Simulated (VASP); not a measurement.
**ZnO: single point with PBEsol**

ZnO, a slab with vacuum:

```xyz
36
Lattice="3.2300 0.0000 0.0000 -1.6150 10.7972 0.0000 0.0000 0.0000 26.5441" Properties=species:S:1:pos:R:3 pbc="T T T"
Zn    1.6150    0.2336    7.5000
Zn    0.0000    2.9933    7.7251
Zn    0.0000    5.9946    8.8509
Zn    1.6150    8.7543    9.0760
Zn    0.0000    0.9583   10.2018
Zn    1.6150    3.7180   10.4269
Zn    1.6150    6.7193   11.5527
Zn    0.0000    9.4790   11.7778
Zn    1.6150    1.6830   12.9036
Zn    0.0000    4.4427   13.1287
Zn    0.0000    7.4440   14.2544
Zn    1.6150   10.2037   14.4796
Zn    0.0000    2.4077   15.6053
Zn    1.6150    5.1674   15.8305
Zn    1.6150    8.1687   16.9562
Zn    1.6150    0.1311   17.1814
Zn    1.6150    3.1324   18.3071
Zn    0.0000    5.8921   18.5323
O     0.0000    9.1224    8.0119
O     0.0000    1.0849    8.2370
O     0.0000    4.0862    9.3628
O     1.6150    6.8459    9.5879
O     1.6150    9.8471   10.7137
O     1.6150    1.8096   10.9388
O     1.6150    4.8109   12.0646
O     0.0000    7.5706   12.2897
O     0.0000   10.5718   13.4154
O     0.0000    2.5343   13.6406
O     0.0000    5.5356   14.7663
O     1.6150    8.2953   14.9915
O     0.0000    0.4993   16.1172
O     1.6150    3.2590   16.3424
O     1.6150    6.2603   17.4681
O     0.0000    9.0200   17.6933
O     1.6150    1.2240   18.8190
O     0.0000    3.9837   19.0441
```

| Property | Result |
| --- | --- |
| Program | VASP 6.6.1 |
| Task | single point |
| Functional | PBEsol |
| Potentials or basis | VASP PAW PBE potentials, release 64 (Zn, O) |
| Cutoff | 520 eV |
| k mesh | 8 × 3 × 1 |
| Occupations | gaussian, width 0.05 eV |
| Spin | no spin polarisation |
| Dipole correction | yes |
| Further INCAR settings | LREAL = Auto; ALGO = Normal; EDIFF = 1e-06; NBANDS = 186; ISYM = 0 |

```yaml
Largest_force: 1.871 eV/Å
Band_gap_on_the_k_mesh: zero (bands 162 and 163 overlap by 0.10 eV)
```

Forces on the atoms (eV/Å):
```
Zn   0.000 -1.301  1.340
Zn   0.001  0.076 -0.120
Zn  -0.001  0.067  1.025
Zn  -0.001  0.647 -0.835
Zn  -0.001 -0.320  0.574
Zn  -0.001 -0.149  0.539
Zn   0.000  0.056  0.626
Zn   0.000  0.145  0.224
Zn   0.002 -0.078  0.452
Zn   0.002 -0.110  0.409
Zn   0.001  0.155  0.434
Zn   0.001  0.039  0.474
Zn  -0.002 -0.108  0.527
Zn  -0.001 -0.361  0.185
Zn  -0.001  1.109  0.971
Zn  -0.002 -0.174  1.646
Zn   0.000 -0.777  1.703
Zn   0.001 -1.649 -0.582
O    0.001  0.787 -0.114
O    0.000  0.181 -1.015
O    0.001  0.451 -0.533
O    0.000 -0.617 -1.088
O    0.000  0.121  0.024
O    0.001  0.132 -0.488
O   -0.003  0.041 -0.445
O   -0.002 -0.168 -0.493
O    0.000  0.016 -0.353
O    0.000  0.086 -0.454
O    0.001  0.052 -0.220
O    0.001 -0.196 -0.583
O   -0.001  0.061 -0.616
O    0.003  0.205 -0.666
O    0.000  0.317  0.672
O    0.001 -0.488 -1.003
O    0.000  0.558 -1.385
O   -0.002  1.194 -0.835
```

Levels at points of the mesh, in eV from the Fermi level:
```csv
k point,band 158,band 159,band 160,band 161,band 162,band 163,band 164,band 165,band 166,band 167
"(0.00, 0.00, 0.00)",-0.27,-0.22,-0.21,0.00,0.06,0.32,0.47,0.50,1.12,1.87
"(0.50, 0.00, 0.00)",-0.61,-0.55,-0.40,-0.31,-0.06,1.10,1.16,2.29,2.49,3.97
```

Wall time 15 min on 1 × NVIDIA H100 80GB with 1 thread of AMD EPYC 7R13 Processor (Zen 3) (shared host), peak memory 2.5 GiB.

Caveat: the PAW data sets were made with another functional, which shifts forces and pressure a little.
